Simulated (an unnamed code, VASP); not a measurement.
C: VASP beside the unnamed code

POSCAR

```
C
1.0
    0.0000000000      3.5602834138     -3.5602834138
    3.5602834138      3.5602834138      0.0000000000
    3.5602834138      0.0000000000     -3.5602834138
C
16
Direct
    0.2500000000      0.7500000000      0.2500000000
    0.2500000000      0.2500000000      0.2500000000
    0.7500000000      0.7500000000      0.2500000000
    0.7500000000      0.2500000000      0.2500000000
    0.2500000000      0.7500000000      0.7500000000
    0.2500000000      0.2500000000      0.7500000000
    0.7500000000      0.7500000000      0.7500000000
    0.7500000000      0.2500000000      0.7500000000
    0.1250000000      0.1250000000      0.1250000000
    0.1250000000      0.6250000000      0.1250000000
    0.6250000000      0.1250000000      0.1250000000
    0.6250000000      0.6250000000      0.1250000000
    0.1250000000      0.1250000000      0.6250000000
    0.1250000000      0.6250000000      0.6250000000
    0.6250000000      0.1250000000      0.6250000000
    0.6250000000      0.6250000000      0.6250000000
```

INCAR.step1

```
SYSTEM = C
ALGO     = Normal         ! electronic algorithm
EDIFF    = 1E-4           ! SCF threshold, eV
ENCUT    = 520            ! plane-wave cutoff, eV
GGA      = PE             ! functional
ISMEAR   = 0              ! smearing method
LASPH    = .True.         ! aspherical terms in the spheres
LCHARG   = .False.        ! write CHGCAR
LREAL    = Auto         
LWAVE    = .True.         ! write WAVECAR
NBANDS   = 46             ! bands
NELM     = 60             ! most SCF steps
PREC     = Accurate       ! precision mode
SIGMA    = 0.05           ! smearing width, eV
```

File INCAR.step2:

```
SYSTEM = C
ALGO     = Normal         ! electronic algorithm
EDIFF    = 1E-6           ! SCF threshold, eV
ENCUT    = 520            ! plane-wave cutoff, eV
ISIF     = 2              ! what is computed and relaxed
ISMEAR   = 0              ! smearing method
ISTART   = 1            
LASPH    = .True.         ! aspherical terms in the spheres
LCHARG   = .False.        ! write CHGCAR
LMIXTAU  = .True.       
LREAL    = Auto         
LWAVE    = .False.        ! write WAVECAR
METAGGA  = R2SCAN         ! meta-GGA
NBANDS   = 46             ! bands
NELM     = 60             ! most SCF steps
PREC     = Accurate       ! precision mode
SIGMA    = 0.05           ! smearing width, eV
```

KPOINTS

```
k-points
0
Gamma
  6 6 6
  0 0 0
```

Input for the unnamed code:

```yaml
crystal:
  lattice:
    - [0.0, 3.5602834138, -3.5602834138]
    - [3.5602834138, 3.5602834138, 0.0]
    - [3.5602834138, 0.0, -3.5602834138]
  atoms:
    - { symbol: C, position: [0.25, 0.75, 0.25] }
    - { symbol: C, position: [0.25, 0.25, 0.25] }
    - { symbol: C, position: [0.75, 0.75, 0.25] }
    - { symbol: C, position: [0.75, 0.25, 0.25] }
    - { symbol: C, position: [0.25, 0.75, 0.75] }
    - { symbol: C, position: [0.25, 0.25, 0.75] }
    - { symbol: C, position: [0.75, 0.75, 0.75] }
    - { symbol: C, position: [0.75, 0.25, 0.75] }
    - { symbol: C, position: [0.125, 0.125, 0.125] }
    - { symbol: C, position: [0.125, 0.625, 0.125] }
    - { symbol: C, position: [0.625, 0.125, 0.125] }
    - { symbol: C, position: [0.625, 0.625, 0.125] }
    - { symbol: C, position: [0.125, 0.125, 0.625] }
    - { symbol: C, position: [0.125, 0.625, 0.625] }
    - { symbol: C, position: [0.625, 0.125, 0.625] }
    - { symbol: C, position: [0.625, 0.625, 0.625] }
basis:
  ecutwfc: 500
kpoints:
  mp_grid: { grid: [6, 6, 6] }
hamiltonian:
  xc: r2scan
scf:
  occupations: { method: gaussian, width: 0.05 }
output:
  forces: true
  stress: true
  eigenvalues: true
  write_density: true
  write_potential: true
  elf: true
  volumetric_format: npy
```

Alike in both runs: task single point; functional r2SCAN; k mesh 6 × 6 × 6; occupations gaussian, width 0.05 eV; no spin polarisation.

|  | VASP | unnamed code |
| --- | --- | --- |
| version | VASP 6.6.1 | unnamed code |
| potentials or method | VASP PAW PBE potentials, release 64 (C) | scalar-relativistic, plane waves, PAW |
| plane-wave cutoff (eV) | 520 | 500 |
| valence electrons in the cell | 64 | 64 |

The unnamed code gave:

- gap on the k mesh at the Fermi level (eV): 4.39
- least direct gap on the mesh (eV): 5.03
- pressure (GPa): 0.0

Task: Estimate VASP's values.

Result: gap on the k mesh at the Fermi level (eV): 4.36; least direct gap on the mesh (eV): 5.01; pressure (GPa): 1.3.

VASP's potentials were made for PBE, not for r2SCAN. The functional is the same, so the differences come from potentials, cutoffs and numerics.

Time and hardware:

|  | VASP | unnamed code |
| --- | --- | --- |
| wall time | not given | 3.8 s |
| run on | 1 core | 2 threads |
| processor | Intel Xeon Platinum 8259CL (Skylake/Cascade Lake) | virtual AMD Turin (Zen 5) |
| launch command | `mpirun -np 1 vasp_std > vasp.out` | `dft run input.yaml --threads 2 --pin off --max-ram 5120MiB --backend cpu --events-out ev --progress --plain --runs-dir out` |

Each time is that of a single run on a shared host, so it is rough. A run may also have computed things that aren't shown. The unnamed code was a development build.
